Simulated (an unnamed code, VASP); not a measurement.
# Two plane-wave programs on TiO2

The input INCAR:

```
PREC = Accurate
ENCUT = 600
EDIFF = 1E-6
ISMEAR = 0
SIGMA = 0.05
LREAL = F
LASPH = T
NELM = 200
ALGO = Normal
ISIF = 2
LWAVE = F
LCHARG = F
LMAXMIX = 4
LDAU = T
LDAUTYPE = 2
LDAUL = 2 -1
LDAUU = 4 0
LDAUJ = 0 0
LDAUPRINT = 1
GGA = PE
NBANDS = 33
GGA_COMPAT = F
```

File KPOINTS:

```
Automatic mesh
0
Gamma
  8 8 8
```

Contents of POSCAR:

```
TiO2
1.0
   -1.9088507715      1.9088507715      4.8887928505
    1.9088507715     -1.9088507715      4.8887928505
    1.9088507715      1.9088507715     -4.8887928505
Ti O
2 4
Direct
    0.0000000000      0.0000000000      0.0000000000
    0.7500000000      0.2500000000      0.5000000000
    0.1899270331      0.1899270331      0.0000000000
    0.9399270331      0.4399270331      0.5000000000
    0.5600729669      0.0600729669      0.5000000000
    0.8100729669      0.8100729669      0.0000000000
```

Input for the unnamed code:

```yaml
crystal:
  lattice:
    - [-1.9088507715, 1.9088507715, 4.8887928505]
    - [1.9088507715, -1.9088507715, 4.8887928505]
    - [1.9088507715, 1.9088507715, -4.8887928505]
  atoms:
    - { symbol: Ti, position: [0.0, 0.0, 0.0] }
    - { symbol: Ti, position: [0.75, 0.25, 0.5] }
    - { symbol: O, position: [0.1899270331, 0.1899270331, 0.0] }
    - { symbol: O, position: [0.9399270331, 0.4399270331, 0.5] }
    - { symbol: O, position: [0.5600729669, 0.0600729669, 0.5] }
    - { symbol: O, position: [0.8100729669, 0.8100729669, 0.0] }
basis:
  ecutwfc: 520.0
kpoints:
  mp_grid: { grid: [8, 8, 8] }
hamiltonian:
  xc: pbe
  hubbard: { sites: [{ species: Ti, l: d, u_eff: 4.0 }] }
scf:
  occupations: { method: gaussian, width: 0.05 }
output:
  forces: true
  stress: true
  eigenvalues: true
  write_density: true
  write_potential: true
  elf: true
  volumetric_format: npy
```

Alike in both runs: task single point; functional PBE; k mesh 8 × 8 × 8; occupations gaussian, width 0.05 eV; no spin polarisation; Hubbard terms Ti d U = 4.0 eV.

|  | VASP | unnamed code |
| --- | --- | --- |
| version | VASP 6.6.1 | unnamed code |
| potentials or method | VASP PAW PBE potentials, release 64 (Ti_sv, O) | scalar-relativistic, plane waves, PAW |
| plane-wave cutoff (eV) | 600 | 520 |
| valence electrons in the cell | 48 | 48 |

```tsv
	VASP	unnamed code	unnamed code less VASP
gap on the k mesh at the Fermi level (eV)	2.77	2.80	+0.030
least direct gap on the mesh (eV)	3.00	3.02	+0.021
pressure (GPa)	16.5	12.3	-4.24
traceless stress, the component that is largest in VASP (GPa)	21.96	20.46	-1.507
rms of the force components (eV/Å)	1.655	1.521	-0.1348
```

The programs project onto different local orbitals, so the same U acts differently, and such runs can settle in different states. Atom by atom the forces differ by 0.135 eV/Å (rms over components).

Run times:

- unnamed code: 25 s of wall time on 2 threads of an Intel Xeon at 2.5 GHz (Skylake/Cascade Lake), started by `dft run input.yaml --threads 2 --pin off --max-ram 4096MiB --backend cpu --events-out ev --progress --plain --runs-dir out`.

Each time is that of a single run on a shared host, so it is rough. A time includes anything else that the run computed. The unnamed code was a development build. These times show the scale of the cost.
